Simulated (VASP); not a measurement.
The system is Co.

```
Co
1.0
     2.47056    0.00000    0.00000
    -1.23528    2.13957    0.00000
     0.00000    0.00000    8.08823
Co
4
Direct
  0.66667 0.33333 0.75000
  0.00000 0.00000 0.50000
  0.33333 0.66667 0.25000
  0.00000 0.00000 0.00000
```

Base run:

```yaml
Program: VASP 6.6.1
Functional: revPBE
Potentials_or_basis: VASP PAW PBE potentials, release 64 (Co_sv)
Cutoff: 690 eV
k_mesh: 12 × 12 × 4
Occupations: fermi-dirac, width 0.05 eV
Spin: collinear spin, ferromagnetic start
Starting_moments: "[2.0, 2.0, 2.0, 2.0] μB"
```

Its results: pressure 7.6 GPa; net moment 6.65 μB per cell; site moments Co +1.74, +1.72 (each value once) μB.

Q: The run is repeated on the same cell with these changes: potentials or basis from VASP PAW PBE potentials, release 64 (Co_sv) to VASP PAW PBE potentials, release 64 (Co); cutoff from 690 eV to 520 eV; further incar settings from ALGO = Normal; EDIFF = 1e-06; NBANDS = 46 to ALGO = Fast; EDIFF = 1e-07; NBANDS = 30; valence electrons from 68 to 36. What comes out?

A: Pressure 8.2 GPa; net moment 6.61 μB per cell; site moments Co +1.68, +1.66 (each value once) μB.

Caveats: the cell stands under pressure; the PAW data sets were made with another functional, which shifts forces and pressure a little.

Time and hardware: of two timed runs behind this (revPBE single point; inputs of 4 atoms), the shorter took 81 s of wall time and the longer 3.7 min, on one MPI rank of Intel Xeon 6975P-C (Granite Rapids) or Intel Xeon Platinum 8559C (Emerald Rapids). Launch command: `mpirun -np 1 vasp_std > vasp.out`. The hosts were shared with other jobs, which can slow a run.
